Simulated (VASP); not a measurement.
# SnSe2 (P-3m1) in VASP: notebook

The runs below take SnSe2 through single point, with HSE06.

Everything below comes from runs of VASP 6.6.1. Logs are shortened: lines on timing, memory, paths and dates and some standing lists are left out, and cuts for length are marked.

## 1. The cell of the first run

The structure is trigonal, space group P-3m1 (No. 164). Conventional cell: a = 3.816 Å, b = 3.816 Å, c = 6.478 Å, α = 90.00°, β = 90.00°, γ = 120.00°. Sn (site symmetry -3m) has 6 Se at 2.70 Å within 3.6 Å. Within 3.6 Å of Se (site symmetry 3m) lie 3 Sn at 2.70 Å.

## 2. Single point, HSE06 (27.23 Å³/atom)

Contents of POSCAR:

```
SnSe2
1.0
    3.8156525059      0.0000000000      0.0000000000
   -1.9078262529      3.3044520021      0.0000000000
    0.0000000000      0.0000000000      6.4777300016
Sn Se
1 2
Direct
    0.0000000000      0.0000000000      0.0000000000
    0.3333333333      0.6666666667      0.2412025190
    0.6666666667      0.3333333333      0.7587974810
```

Contents of INCAR.step1:

```
SYSTEM = SnSe2
PREC = Accurate
ENCUT = 520
EDIFF = 1E-5
ISMEAR = 0
SIGMA = 0.02
LREAL = .False.
LASPH = .True.
NELM = 60
ALGO = Normal
ISIF = 2
LWAVE = .True.
LCHARG = .False.
NBANDS = 20
GGA = PE
KPAR = 4
```

Contents of INCAR.step2:

```
SYSTEM = SnSe2
PREC = Accurate
ENCUT = 520
EDIFF = 1E-7
ISMEAR = 0
SIGMA = 0.02
LREAL = .False.
LASPH = .True.
NELM = 60
ALGO = Normal
ISIF = 2
LWAVE = .False.
LCHARG = .False.
GGA = PE
LHFCALC = .True.
HFSCREEN = 0.2079
PRECFOCK = Normal
NBANDS = 20
ISTART = 1
KPAR = 4
```

Contents of KPOINTS:

```
regular mesh
0
Gamma
  6 6 4
  0 0 0
```

Potentials or basis: VASP PAW PBE potentials, release 64 (Sn_d, Se).

On the command line:

```
cat potpaw_PBE.64/Sn_d/POTCAR potpaw_PBE.64/Se/POTCAR > POTCAR
cp INCAR.step1 INCAR
mpirun -np 4 vasp_std > vasp.out
cp INCAR.step2 INCAR
mpirun -np 4 vasp_std > vasp.out
```

OUTCAR:

```text
SYSTEM = SnSe2
   PREC = Accurate
   ENCUT = 520
   EDIFF = 1E-7
   ISMEAR = 0
   LREAL = .False.
   LASPH = .True.
   NELM = 60
   ISIF = 2
   GGA = PE
   LHFCALC = .True.
   HFSCREEN = 0.2079
   PRECFOCK = Normal
   ISTART = 1

 ion  position               nearest neighbor table
   1  0.000  0.000  0.000-   2 2.70   3 2.70   2 2.70   3 2.70   3 2.70   2 2.70
   2  0.333  0.667  0.241-   1 2.70   1 2.70   1 2.70
   3  0.667  0.333  0.759-   1 2.70   1 2.70   1 2.70

  LATTYP: Found a hexagonal cell.
 ALAT       =     3.8156525059
 C/A-ratio  =     1.6976729384

  Lattice vectors:

 A1 = (   3.8156525059,   0.0000000000,   0.0000000000)
 A2 = (  -1.9078262529,   3.3044520021,   0.0000000000)
 A3 = (   0.0000000000,   0.0000000000,   6.4777300016)

Analysis of symmetry for initial positions (statically):
=====================================================================
 Subroutine PRICEL returns:
 Original cell was already a primitive cell.

 Routine SETGRP: Setting up the symmetry group for a
 hexagonal supercell.

 Subroutine GETGRP returns: Found 12 space group operations
 (whereof 12 operations were pure point group operations)
 out of a pool of 24 trial point group operations.

The static configuration has the point symmetry D_3d.

Analysis of symmetry for dynamics (positions and initial velocities):
=====================================================================
 Subroutine PRICEL returns:
 Original cell was already a primitive cell.

 Routine SETGRP: Setting up the symmetry group for a
 hexagonal supercell.

 Subroutine GETGRP returns: Found 12 space group operations
 (whereof 12 operations were pure point group operations)
 out of a pool of 24 trial point group operations.

The dynamic configuration has the point symmetry D_3d.

 Subroutine INISYM returns: Found 12 space group operations
 (whereof 12 operations are pure point group operations),
 and found     1 'primitive' translations

----------------------------------------------------------------------------------------

                                     Primitive cell

  volume of cell :      81.6754

  direct lattice vectors                    reciprocal lattice vectors
     3.815652506  0.000000000  0.000000000     0.262078373  0.151311019  0.000000000
    -1.907826253  3.304452002  0.000000000     0.000000000  0.302622038  0.000000000
     0.000000000  0.000000000  6.477730002     0.000000000  0.000000000  0.154375067

  length of vectors
     3.815652506  3.815652506  6.477730002     0.302622038  0.302622038  0.154375067

  position of ions in fractional coordinates (direct lattice)
     0.000000000  0.000000000  0.000000000
     0.333333333  0.666666667  0.241202519
     0.666666667  0.333333333  0.758797481

  ion indices of the primitive-cell ions
   primitive index   ion index
                 1           1
                 2           2
                 3           3

----------------------------------------------------------------------------------------

 KPOINTS: regular mesh

Automatic generation of k-mesh.
 Grid dimensions read from file:
 generate k-points for:    6    6    4

 Generating k-lattice:

  Cartesian coordinates                     Fractional coordinates (reciprocal lattice)
     0.043679729  0.025218503  0.000000000     0.166666667  0.000000000  0.000000000
     0.000000000  0.050437006  0.000000000     0.000000000  0.166666667  0.000000000
     0.000000000  0.000000000  0.038593767     0.000000000  0.000000000  0.250000000

  Length of vectors
     0.050437006  0.050437006  0.038593767

  Shift w.r.t. Gamma in fractional coordinates (k-lattice)
     0.000000000  0.000000000  0.000000000

 Subroutine IBZKPT returns following result:
 ===========================================

 Found     24 irreducible k-points:

 Following reciprocal coordinates:
            Coordinates               Weight
  0.000000  0.000000  0.000000      1.000000
  0.166667  0.000000  0.000000      6.000000
  0.333333  0.000000  0.000000      6.000000
  0.500000  0.000000  0.000000      3.000000
  0.166667  0.166667  0.000000      6.000000
  0.333333  0.166667  0.000000     12.000000
[... 16 lines left out ...]
  0.333333  0.166667  0.500000     12.000000
  0.333333  0.333333  0.500000      2.000000
   k-points           NKPTS =     24   k-points in BZ     NKDIM =    144   number of bands    NBANDS=     20
   number of dos      NEDOS =    301   number of ions     NIONS =      3
   total plane-waves  NPLWV =  37632
   dimension x,y,z NGX =    28 NGY =   28 NGZ =   48
   dimension x,y,z NGXF=    56 NGYF=   56 NGZF=   96
   ions per type =               1   2
   NGX,Y,Z   is equivalent  to a cutoff of  12.20, 12.20, 12.32 a.u.
   NGXF,Y,Z  is equivalent  to a cutoff of  24.40, 24.40, 24.64 a.u.
 SYSTEM =  SnSe2
   PREC   = accura    normal or accurate (medium, high low for compatibility)
   ISTART =      1    job   : 0-new  1-cont  2-samecut
   ICHARG =      0    charge: 1-file 2-atom 10-const
   ISPIN  =      1    spin polarized calculation?
   LNONCOLLINEAR =      F non collinear calculations
   LSORBIT =      F    spin-orbit coupling
   LASPH  =      T    aspherical Exc in radial PAW
   ENCUT  =  520.0 eV  38.22 Ry    6.18 a.u.   7.09  7.09 12.04*2*pi/ulx,y,z
   NELM   =     60;   NELMIN=  2; NELMDL=  0     # of ELM steps
   EDIFF  = 0.1E-06   stopping-criterion for ELM
   LREAL  =      F    real-space projection
   EDIFFG = 0.1E-05   stopping-criterion for IOM
   NSW    =      0    number of steps for IOM
   IBRION =     -1    ionic relax: 0-MD 1-quasi-New 2-CG
   NFREE  =      0    steps in history (QN), initial steepest desc. (CG)
   ISIF   =      2    stress and relaxation
   ISYM   =      3    0-nonsym 1-usesym 2-fastsym
   POTIM  = 0.5000    time-step for ionic-motion
   TEBEG  =    0.0;   TEEND  =   0.0 temperature during run
   PSTRESS=    0.0 pullay stress
   NELECT =      26.0000    total number of electrons
   NUPDOWN=      -1.0000    fix difference up-down
   EMIN   =  10.00;   EMAX   =-10.00  energy-range for DOS
   EFERMI =   0.00;   METHOD = LEGACY
   ISMEAR =     0;   SIGMA  =   0.02  broadening in eV -4-tet -1-fermi 0-gaus
   EFERMI_NEDOS =   21; number of points for ismear=-14 and -15
   IALGO  =     38    algorithm
   IMIX   =      1    mixing-type and parameters
     AMIX     =   0.40;   BMIX     =  1.00
     AMIX_MAG =   1.60;   BMIX_MAG =  1.00
  volume/ion in A,a.u.               =      27.23       183.72
  Fermi-wavevector in a.u.,A,eV,Ry     =   1.117812  2.112359 17.000541  1.249504
  Thomas-Fermi vector in A             =   2.254438
   LORBIT       =      0    0 simple, 1 ext, 2 COOP (PROOUT), +10 PAW based schemes
   GGA     = PE    functional components
   LHFCALC =     T    Hartree Fock is set to
   PRECFOCK=normal    Normal, Fast or Accurate (Low or Medium for compatibility)
   ENCUT4O =  -1.0   cutoff for four orbital integrals eV
   NKREDX  =     1    reduce k-point grid by
   NKREDY  =     1    reduce k-point grid by
   NKREDZ  =     1    reduce k-point grid by
   AEXX    =    0.2500 exact exchange contribution
   HFSCREEN=    0.2079 screening length (either q_TF or 0.3 A-1)
   HFSCREENC=   0.2079 screening length for correlation (either q_TF or 0.3 A-1)
   ENCUTFOCK=  -1.0 apply spherical cutoff to Coloumb kernel
   IVDW    =     0    specifies the selected vdW correction
   LEPSILON=     F    determine dielectric tensor
   LRPA    =     F    only Hartree local field effects (RPA)
 non-spin polarized calculation
 Gauss-broadening in eV      SIGMA  =   0.02
  energy-cutoff  :      520.00
  volume of cell :       81.68
 maximum number of plane-waves:      2217
  NGX = 24; NGY = 24; NGZ = 40

 number of electron      26.0000007 magnetization

 Free energy of the ion-electron system (eV)
  ---------------------------------------------------
  ext. energy  EPLUGINS =         0.00000000
  ---------------------------------------------------
  free energy    TOTEN  =       -14.56229915 eV

  energy without entropy =      -14.56229915  energy(sigma->0) =      -14.56229915

 E-fermi :   3.1360     XC(G=0):  -7.6147

 val. band max:        2.9894302302   @ k =   0.1667   0.0000   0.0000
 cond. band min:       4.4386782512   @ k =   0.5000   0.0000   0.5000
 fundamental gap:      1.4492480210
 Fermi energy:         3.1359736894

 k-point     1 :       0.0000    0.0000    0.0000
  band No.  band energies     occupation
      1     -20.2449      2.00000
      2     -20.2449      2.00000
      3     -20.1892      2.00000
      4     -20.1787      2.00000
      5     -20.1787      2.00000
      6     -12.0584      2.00000
[... 12 lines left out ...]
     19      12.9735      0.00000
     20      12.9735      0.00000

 k-point     2 :       0.1667    0.0000    0.0000
  band No.  band energies     occupation
      1     -20.2591      2.00000
      2     -20.2375      2.00000
      3     -20.1859      2.00000
      4     -20.1795      2.00000
      5     -20.1755      2.00000
      6     -11.7617      2.00000
[... 12 lines left out ...]
     19      12.3574      0.00000
     20      13.1412      0.00000

 k-point     3 :       0.3333    0.0000    0.0000
  band No.  band energies     occupation
      1     -20.2897      2.00000
      2     -20.2285      2.00000
      3     -20.1952      2.00000
      4     -20.1631      2.00000
      5     -20.1627      2.00000
      6     -10.9729      2.00000
[... 12 lines left out ...]
     19      12.9775      0.00000
     20      13.4443      0.00000

 k-point     4 :       0.5000    0.0000    0.0000
  band No.  band energies     occupation
      1     -20.3055      2.00000
      2     -20.2266      2.00000
      3     -20.1998      2.00000
      4     -20.1542      2.00000
      5     -20.1538      2.00000
      6     -10.2964      2.00000
[... 429 lines left out ...]
 k-point    23 :       0.3333    0.1667    0.5000
  band No.  band energies     occupation
      1     -20.2909      2.00000
      2     -20.2393      2.00000
      3     -20.1911      2.00000
      4     -20.1654      2.00000
      5     -20.1539      2.00000
      6     -10.3045      2.00000
[... 12 lines left out ...]
     19      12.4758      0.00000
     20      13.7459      0.00000

 k-point    24 :       0.3333    0.3333    0.5000
  band No.  band energies     occupation
      1     -20.2675      2.00000
      2     -20.2675      2.00000
      3     -20.1747      2.00000
      4     -20.1747      2.00000
      5     -20.1572      2.00000
      6      -9.8187      2.00000
[... 12 lines left out ...]
     19      13.0286      0.00000
     20      13.1765      0.00000

------------------------ aborting loop because EDIFF is reached ----------------------------------------

  FORCE on cell =-STRESS in cart. coord.  units (eV):
  Direction    XX          YY          ZZ          XY          YZ          ZX
  --------------------------------------------------------------------------------------
  -------------------------------------------------------------------------------------
  Total        0.2791529      0.2791529      0.2435298      0.0000000      0.0000000      0.0000000
  in kB        5.4759777      5.4759777      4.7771794      0.0000000      0.0000000      0.0000000
  external PRESSURE =       5.2430449 kB  Pullay stress =       0.0000000 kB

 VOLUME and BASIS-vectors are now :
 -----------------------------------------------------------------------------
  energy-cutoff  :      520.00
  volume of cell :       81.68
      direct lattice vectors                 reciprocal lattice vectors
     3.815652506  0.000000000  0.000000000     0.262078373  0.151311019  0.000000000
    -1.907826253  3.304452002  0.000000000     0.000000000  0.302622038  0.000000000
     0.000000000  0.000000000  6.477730002     0.000000000  0.000000000  0.154375067

 POSITION                                       TOTAL-FORCE (eV/Angst)
 -----------------------------------------------------------------------------------
      0.00000      0.00000      0.00000         0.000000      0.000000      0.000000
     -0.00000      2.20297      1.56244        -0.000000      0.000000     -0.019610
      1.90783      1.10148      4.91529         0.000000     -0.000000      0.019610
 -----------------------------------------------------------------------------------
    total drift:                                0.000000     -0.000000      0.000000

  FREE ENERGIE OF THE ION-ELECTRON SYSTEM (eV)
  ---------------------------------------------------
  free  energy   TOTEN  =       -14.5622991456 eV

  energy  without entropy=      -14.5622991456  energy(sigma->0) =      -14.56229915
```

It took 24 min on 4 MPI ranks of Intel Xeon 6975P-C (Granite Rapids), shared host; peak memory 0.34 GiB.

Results:

- Free energy: -14.5623 eV
- Pressure: 0.5 GPa
- Largest force: 0.020 eV/Å
- Band gap on the k mesh: 1.45 eV (least direct gap 1.90 eV)

Forces on the atoms (eV/Å):
```
Sn   0.000  0.000  0.000
Se   0.000  0.000 -0.020
Se   0.000  0.000  0.020
```

Caveat: the PAW data sets were made with another functional, which shifts forces and pressure a little; spin-orbit coupling is left out, which moves the levels of the heavy elements; this functional lacks dispersion, which binds layers or chains, so the pressure and a relaxed spacing across them are unreliable. A k mesh can miss the band edges.

(Part 1 of 2 ends here.)
